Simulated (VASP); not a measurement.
# H4CO in VASP: a series of runs

H4CO is run at these levels: r2SCAN+D3(BJ); tasks: single point.

All numbers are computed with VASP 6.6.1; they aren't measurements. Logs are shortened: lines on timing, memory, paths and dates and some standing lists are left out, and cuts for length are marked.

## 1. The cell of the first run

The cell holds a disordered packing, 36 atoms: a = 8.055 Å, b = 8.055 Å, c = 8.055 Å, α = 90.00°, β = 90.00°, γ = 90.00°.

## 2. Single point, r2SCAN+D3(BJ)

POSCAR reads:

```
H4CO
1.0
    8.0548320000      0.0000000000      0.0000000000
    0.0000000000      8.0548320000      0.0000000000
    0.0000000000      0.0000000000      8.0548320000
C O H
6 6 24
Direct
    0.3823001987      0.2344631002      0.6086328165
    0.4892318478      0.6482025509      0.2515862292
    0.9100273421      0.2219963336      0.8402578473
    0.4810845182      0.1409790134      0.0520721090
    0.8630708991      0.1291861085      0.3450200467
    0.0554637647      0.7140899276      0.4872786647
    0.4685722121      0.2495039297      0.4553267271
    0.3584011498      0.5408813056      0.3035081253
    0.7638414361      0.1920567221      0.7446835533
    0.5622643080      0.0091729287     -0.0311543070
    0.7175025407      0.0326732946      0.3750271741
    0.0272967180      0.6286690938      0.3352913136
    0.2541988949      0.2741046037      0.5888262248
    0.5518555781      0.1619047584      0.4445410470
    0.3822369922      0.1066760025      0.6548158519
    0.4358575862      0.3147682735      0.7049741770
    0.4471193783      0.7759861490      0.2656971258
    0.4052602665      0.4349890677      0.3382807902
    0.6007456768      0.6299771711      0.3272127354
    0.5216819946      0.6292441553      0.1211871431
    0.9577222199      0.1009054519      0.8763443983
    0.7200601684      0.2967208448      0.7064665664
    1.0042540246      0.2864796211      0.7669857116
    0.8834159790      0.2937684641      0.9522829729
    0.4302046511      0.0931671763      0.1677521783
    0.6241859587      0.0592936137     -0.1216433574
    0.5664926317      0.2423827255      0.0838981472
    0.3787890210      0.1932271827     -0.0216276800
    0.8224087529      0.2448640134      0.2871561753
    0.7497529966     -0.0793275531      0.4010970458
    0.9272581238      0.1593424197      0.4610679480
    0.9477787928      0.0647481902      0.2609886042
   -0.0603484678      0.7149994907      0.5583983801
    0.1367237045      0.5911398920      0.2990999030
    0.1513099403      0.6525115498      0.5621364208
    0.0943819994      0.8430412275      0.4666090907
```

INCAR.step1 reads:

```
PREC = Accurate
ENCUT = 520
ISMEAR = -1
SIGMA = 0.05
LREAL = Auto
LASPH = T
NELM = 60
NBANDS = 66
GGA = PE
ALGO = Normal
EDIFF = 1E-4
LWAVE = T
LCHARG = F
```

INCAR.step2 reads:

```
PREC = Accurate
ENCUT = 520
EDIFF = 1E-6
ISMEAR = -1
SIGMA = 0.05
LREAL = Auto
LASPH = T
NELM = 60
ALGO = Normal
ISIF = 2
LWAVE = F
LCHARG = F
METAGGA = R2SCAN
LMIXTAU = T
IVDW = 12
VDW_S6 = 1.0
VDW_S8 = 0.78981345
VDW_A1 = 0.49484001
VDW_A2 = 5.73083694
NBANDS = 66
ISTART = 1
```

KPOINTS reads:

```
Automatic mesh
0
Gamma
  1 1 1
```

Potentials or basis: VASP PAW PBE potentials, release 64 (C, O, H).

On the command line:

```sh
$ cat potpaw_PBE.64/C/POTCAR potpaw_PBE.64/O/POTCAR potpaw_PBE.64/H/POTCAR > POTCAR
$ cp INCAR.step1 INCAR
$ mpirun -np 1 vasp_gam > vasp.out
$ cp INCAR.step2 INCAR
$ mpirun -np 1 vasp_gam > vasp.out
```

OUTCAR:

```text
PREC = Accurate
   ENCUT = 520
   EDIFF = 1E-6
   ISMEAR = -1
   LREAL = Auto
   LASPH = T
   NELM = 60
   ISIF = 2
   METAGGA = R2SCAN
   IVDW = 12
   ISTART = 1
 IVDW          = 12

 ion  position               nearest neighbor table
   1  0.382  0.234  0.609-  13 1.09  15 1.09  16 1.10   7 1.42
   2  0.489  0.648  0.252-  17 1.09  20 1.09  19 1.10   8 1.43
   3  0.910  0.222  0.840-  21 1.09  23 1.09  24 1.09   9 1.43
   4  0.481  0.141  0.052-  25 1.09  27 1.10  28 1.10  10 1.42
   5  0.863  0.129  0.345-  29 1.09  32 1.09  31 1.10  11 1.43
   6  0.055  0.714  0.487-  33 1.09  36 1.10  35 1.10  12 1.42
   7  0.469  0.250  0.455-  14 0.98   1 1.42
   8  0.358  0.541  0.304-  18 0.97   2 1.43
   9  0.764  0.192  0.745-  22 0.96   3 1.43
  10  0.562  0.009  0.969-  26 0.97   4 1.42
  11  0.718  0.033  0.375-  30 0.96   5 1.43
  12  0.027  0.629  0.335-  34 0.98   6 1.42
  13  0.254  0.274  0.589-   1 1.09
  14  0.552  0.162  0.445-   7 0.98
  15  0.382  0.107  0.655-   1 1.09
  16  0.436  0.315  0.705-   1 1.10
  17  0.447  0.776  0.266-   2 1.09
  18  0.405  0.435  0.338-   8 0.97
[... 16 lines left out ...]
  35  0.151  0.653  0.562-   6 1.10
  36  0.094  0.843  0.467-   6 1.10

  LATTYP: Found a simple cubic cell.
 ALAT       =     8.0548320000

  Lattice vectors:

 A1 = (   8.0548320000,   0.0000000000,   0.0000000000)
 A2 = (   0.0000000000,   8.0548320000,   0.0000000000)
 A3 = (   0.0000000000,   0.0000000000,   8.0548320000)

Analysis of symmetry for initial positions (statically):
=====================================================================
 Subroutine PRICEL returns:
 Original cell was already a primitive cell.

 Routine SETGRP: Setting up the symmetry group for a
 simple cubic supercell.

 Subroutine GETGRP returns: Found  1 space group operations
 (whereof  1 operations were pure point group operations)
 out of a pool of 48 trial point group operations.

The static configuration has the point symmetry C_1 .

Analysis of symmetry for dynamics (positions and initial velocities):
=====================================================================
 Subroutine PRICEL returns:
 Original cell was already a primitive cell.

 Routine SETGRP: Setting up the symmetry group for a
 simple cubic supercell.

 Subroutine GETGRP returns: Found  1 space group operations
 (whereof  1 operations were pure point group operations)
 out of a pool of 48 trial point group operations.

The dynamic configuration has the point symmetry C_1 .

 Subroutine INISYM returns: Found  1 space group operations
 (whereof  1 operations are pure point group operations),
 and found     1 'primitive' translations

----------------------------------------------------------------------------------------

                                     Primitive cell

  volume of cell :     522.6001

  direct lattice vectors                    reciprocal lattice vectors
     8.054832000  0.000000000  0.000000000     0.124149082  0.000000000  0.000000000
     0.000000000  8.054832000  0.000000000     0.000000000  0.124149082  0.000000000
     0.000000000  0.000000000  8.054832000     0.000000000  0.000000000  0.124149082

  length of vectors
     8.054832000  8.054832000  8.054832000     0.124149082  0.124149082  0.124149082

  position of ions in fractional coordinates (direct lattice)
     0.382300199  0.234463100  0.608632816
     0.489231848  0.648202551  0.251586229
     0.910027342  0.221996334  0.840257847
     0.481084518  0.140979013  0.052072109
     0.863070899  0.129186109  0.345020047
     0.055463765  0.714089928  0.487278665
[... 28 lines left out ...]
     0.151309940  0.652511550  0.562136421
     0.094381999  0.843041228  0.466609091

  ion indices of the primitive-cell ions
   primitive index   ion index
                 1           1
                 2           2
                 3           3
                 4           4
                 5           5
                 6           6
[... 28 lines left out ...]
                35          35
                36          36

----------------------------------------------------------------------------------------

 KPOINTS: Automatic mesh

Automatic generation of k-mesh.
 Grid dimensions read from file:
 generate k-points for:    1    1    1

 Generating k-lattice:

  Cartesian coordinates                     Fractional coordinates (reciprocal lattice)
     0.124149082  0.000000000  0.000000000     1.000000000  0.000000000  0.000000000
     0.000000000  0.124149082  0.000000000     0.000000000  1.000000000  0.000000000
     0.000000000  0.000000000  0.124149082     0.000000000  0.000000000  1.000000000

  Length of vectors
     0.124149082  0.124149082  0.124149082

  Shift w.r.t. Gamma in fractional coordinates (k-lattice)
     0.000000000  0.000000000  0.000000000

 Subroutine IBZKPT returns following result:
 ===========================================

 Found      1 irreducible k-points:

 Following reciprocal coordinates:
            Coordinates               Weight
  0.000000  0.000000  0.000000      1.000000
   k-points           NKPTS =      1   k-points in BZ     NKDIM =      1   number of bands    NBANDS=     66
   number of dos      NEDOS =    301   number of ions     NIONS =     36
   total plane-waves  NPLWV = 216000
   dimension x,y,z NGX =    60 NGY =   60 NGZ =   60
   dimension x,y,z NGXF=   120 NGYF=  120 NGZF=  120
   ions per type =               6   6  24
   NGX,Y,Z   is equivalent  to a cutoff of  12.38, 12.38, 12.38 a.u.
   NGXF,Y,Z  is equivalent  to a cutoff of  24.77, 24.77, 24.77 a.u.
 SYSTEM =  unknown system
   PREC   = accura    normal or accurate (medium, high low for compatibility)
   ISTART =      1    job   : 0-new  1-cont  2-samecut
   ICHARG =      0    charge: 1-file 2-atom 10-const
   ISPIN  =      1    spin polarized calculation?
   LNONCOLLINEAR =      F non collinear calculations
   LSORBIT =      F    spin-orbit coupling
   LASPH  =      T    aspherical Exc in radial PAW
   ENCUT  =  520.0 eV  38.22 Ry    6.18 a.u.  14.98 14.98 14.98*2*pi/ulx,y,z
   NELM   =     60;   NELMIN=  2; NELMDL=  0     # of ELM steps
   EDIFF  = 0.1E-05   stopping-criterion for ELM
   LREAL  =      T    real-space projection
   EDIFFG = 0.1E-04   stopping-criterion for IOM
   NSW    =      0    number of steps for IOM
   IBRION =     -1    ionic relax: 0-MD 1-quasi-New 2-CG
   NFREE  =      0    steps in history (QN), initial steepest desc. (CG)
   ISIF   =      2    stress and relaxation
   ISYM   =      2    0-nonsym 1-usesym 2-fastsym
   POTIM  = 0.5000    time-step for ionic-motion
   TEBEG  =    0.0;   TEEND  =   0.0 temperature during run
   PSTRESS=    0.0 pullay stress
   NELECT =      84.0000    total number of electrons
   NUPDOWN=      -1.0000    fix difference up-down
   EMIN   =  10.00;   EMAX   =-10.00  energy-range for DOS
   EFERMI =   0.00;   METHOD = LEGACY
   ISMEAR =    -1;   SIGMA  =   0.05  broadening in eV -4-tet -1-fermi 0-gaus
   EFERMI_NEDOS =   21; number of points for ismear=-14 and -15
   IALGO  =     38    algorithm
   IMIX   =      4    mixing-type and parameters
     AMIX     =   0.40;   BMIX     =  1.00
     AMIX_MAG =   1.60;   BMIX_MAG =  1.00
  volume/ion in A,a.u.               =      14.52        97.96
  Fermi-wavevector in a.u.,A,eV,Ry     =   0.890112  1.682068 10.779893  0.792300
  Thomas-Fermi vector in A             =   2.011761
   LORBIT       =      0    0 simple, 1 ext, 2 COOP (PROOUT), +10 PAW based schemes
   METAGGA = R2SCAN    functional components
   LHFCALC =     F    Hartree Fock is set to
   AEXX    =    0.0000 exact exchange contribution
   IVDW    =    12    specifies the selected vdW correction
   LEPSILON=     F    determine dielectric tensor
   LRPA    =     F    only Hartree local field effects (RPA)
 non-spin polarized calculation
  energy-cutoff  :      520.00
  volume of cell :      522.60
 maximum number of plane-waves:      6999
 NGX is ok and might be reduce to    60

 number of electron      83.9999992 magnetization

 Free energy of the ion-electron system (eV)
  ---------------------------------------------------
  ext. energy  EPLUGINS =         0.00000000
  ---------------------------------------------------
  free energy    TOTEN  =      -194.30086187 eV

  energy without entropy =     -194.30086187  energy(sigma->0) =     -194.30086187

 E-fermi :  -2.6777     XC(G=0):  -5.2904

 val. band max:       -3.9274717448   @ k =   0.0000   0.0000   0.0000
 cond. band min:       1.1102536818   @ k =   0.0000   0.0000   0.0000
 fundamental gap:      5.0377254266
 Fermi energy:        -2.6776985118

 k-point     1 :       0.0000    0.0000    0.0000
  band No.  band energies     occupation
      1     -25.3559      2.00000
      2     -25.1280      2.00000
      3     -24.7346      2.00000
      4     -24.4232      2.00000
      5     -24.0691      2.00000
      6     -24.0093      2.00000
[... 46 lines left out ...]
     53       4.4276      0.00000
     54       4.5036      0.00000
 [bands above 54 left out]

------------------------ aborting loop because EDIFF is reached ----------------------------------------

 Edisp (eV)   -0.46475

 E8    (eV) :    -0.0717

  FORCE on cell =-STRESS in cart. coord.  units (eV):
  Direction    XX          YY          ZZ          XY          YZ          ZX
  --------------------------------------------------------------------------------------
  -------------------------------------------------------------------------------------
  Total      -1.14440    -1.53151    -0.59011     0.33054     0.15238    -0.29462
  in kB      -3.50849    -4.69527    -1.80915     1.01336     0.46716    -0.90323
  external pressure =       -3.34 kB  Pullay stress =        0.00 kB

 VOLUME and BASIS-vectors are now :
 -----------------------------------------------------------------------------
  energy-cutoff  :      520.00
  volume of cell :      522.60
      direct lattice vectors                 reciprocal lattice vectors
     8.054832000  0.000000000  0.000000000     0.124149082  0.000000000  0.000000000
     0.000000000  8.054832000  0.000000000     0.000000000  0.124149082  0.000000000
     0.000000000  0.000000000  8.054832000     0.000000000  0.000000000  0.124149082

 POSITION                                       TOTAL-FORCE (eV/Angst)
 -----------------------------------------------------------------------------------
      3.07936      1.88856      4.90244        -0.060996     -0.008480      0.158883
      3.94068      5.22116      2.02648         0.056843      0.078621     -0.014249
      7.33012      1.78814      6.76814         0.138356     -0.005072      0.094307
      3.87505      1.13556      0.41943        -0.086198      0.067284      0.077735
      6.95189      1.04057      2.77908         0.114633      0.176932     -0.033736
      0.44675      5.75187      3.92495        -0.010626     -0.109648      0.037637
[... 28 lines left out ...]
      1.21878      5.25587      4.52791        -0.071836      0.055340     -0.011638
      0.76023      6.79056      3.75846         0.025761      0.060534     -0.001354
 -----------------------------------------------------------------------------------
    total drift:                                0.020364     -0.027580      0.012126

  FREE ENERGIE OF THE ION-ELECTRON SYSTEM (eV)
  ---------------------------------------------------
  free  energy   TOTEN  =      -194.7656147363 eV

  energy  without entropy=     -194.7656147362  energy(sigma->0) =     -194.76561474
```

It took 3.4 min on 1 thread of Intel Xeon Platinum 8488C (Sapphire Rapids), shared host; peak memory 0.54 GiB.

What came out:

| Property | Result |
| --- | --- |
| Free energy | -194.7656 eV |
| Pressure | -0.3 GPa |
| Largest force | 0.214 eV/Å |
| Band gap on the k mesh | 5.04 eV |
| Dispersion energy per atom | -0.013 eV |

Forces on the atoms (eV/Å):
```
C   -0.061 -0.008  0.159
C    0.057  0.079 -0.014
C    0.138 -0.005  0.094
C   -0.086  0.067  0.078
C    0.115  0.177 -0.034
C   -0.011 -0.110  0.038
O    0.018  0.097 -0.040
O   -0.059 -0.018 -0.011
O   -0.148 -0.038 -0.051
O    0.022 -0.028 -0.070
O   -0.164  0.041 -0.008
O    0.004  0.011  0.122
H   -0.048  0.002 -0.009
H    0.101 -0.062 -0.097
H    0.013  0.020 -0.038
H    0.011 -0.018 -0.021
H   -0.003  0.036  0.001
H   -0.001 -0.151  0.075
H    0.022 -0.019  0.022
H    0.003 -0.029 -0.049
H    0.019 -0.036  0.020
H   -0.018  0.010 -0.061
H    0.041  0.036 -0.028
H   -0.017  0.036  0.038
H   -0.032 -0.018  0.029
H    0.075 -0.024 -0.086
H    0.020  0.021  0.002
H   -0.032  0.019 -0.016
H    0.034 -0.044  0.033
H   -0.005 -0.087  0.051
H   -0.022 -0.051 -0.025
H   -0.002  0.000 -0.036
H    0.006  0.001 -0.017
H    0.057 -0.020 -0.036
H   -0.072  0.055 -0.012
H    0.026  0.061 -0.001
```

Caveat: the k points lie up to 0.78 Å⁻¹ apart; the PAW data sets were made with another functional, which shifts forces and pressure a little.

(Part 1 of 2 ends here.)
